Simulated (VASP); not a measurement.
Set up this calculation in VASP 6.6.1, as the native input.

```yaml
Task: single point
Functional: PBE
Potentials_or_basis: VASP PAW PBE potentials, release 64 (Cu, Ga_d, Ag, Sn_d, Au)
Cutoff: 520 eV
k_mesh: 3 × 3 × 2, shifted
Occupations: gaussian, width 0.1 eV
Spin: no spin polarisation
Dipole_correction: no
Further_INCAR_settings: ALGO = Fast; EDIFF = 1e-06; NBANDS = 84; ISYM = 0
```

The structure of Ga3CuAg5Sn2Au lies in POSCAR:

```
Ga3CuAg5Sn2Au
1.0
   -3.7986319265     -4.4938233527     -0.4430495679
    0.0430486576      4.8938242629      4.6562905249
   -4.0783837581      4.3305256163     -4.1360405359
Cu Ga Ag Sn Au
1 3 5 2 1
Direct
    0.6169834233      0.1089103421      1.0847497425
    0.7578634902      0.1267913235      0.6385040866
    0.6686976914      0.3707752205      0.3529653225
    0.6222972963      0.7710921079      0.3335327103
    0.3258215176      0.1754157210      0.6571252772
    0.0963560710      0.2727212569      0.3215308994
    0.8422424077      0.6634131735      0.6567106690
    0.3000622041      0.6050167228      0.6370856478
    0.1962185939      0.8645669154      0.3386912195
   -0.0458317344     -0.0083907394      0.9654423267
    0.1171729191      0.6010026375     -0.0055305134
    0.5103617801      0.4530775393      0.0080422627
```

The input as run:

INCAR

```
ALGO = Fast
EDIFF = 1E-6
ENCUT = 520
GGA = PE
ISIF = 2
ISMEAR = 0
ISYM = 0
LASPH = T
LCHARG = F
LREAL = F
LWAVE = F
NBANDS = 84
NELM = 80
PREC = Accurate
SIGMA = 0.1
```

KPOINTS

```
Automatic mesh
0
Gamma
  3 3 2
  0 0 0.5
```

Potentials or basis: VASP PAW PBE potentials, release 64 (Cu, Ga_d, Ag, Sn_d, Au).

The run is started by

```console
$ cat potpaw_PBE.64/Cu/POTCAR potpaw_PBE.64/Ga_d/POTCAR potpaw_PBE.64/Ag/POTCAR potpaw_PBE.64/Sn_d/POTCAR potpaw_PBE.64/Au/POTCAR > POTCAR
$ mpirun -np 1 vasp_std > vasp.out
```

Results of the run:

```json
{
 "Pressure": "-0.1 GPa",
 "Largest force": "0.020 eV/Å",
 "Band gap on the k mesh": "zero (bands 72 and 73 overlap by 0.78 eV)"
}
```

Caveat: the k points lie up to 0.43 Å⁻¹ apart, too coarse for converged energies and pressures of a metal; spin-orbit coupling is left out, which moves the levels of the heavy elements.

Wall time 8.3 min on 1 thread of Intel(R) Xeon(R) Platinum 8375C CPU @ 2.90GHz (Ice Lake) (shared host), peak memory 0.44 GiB.
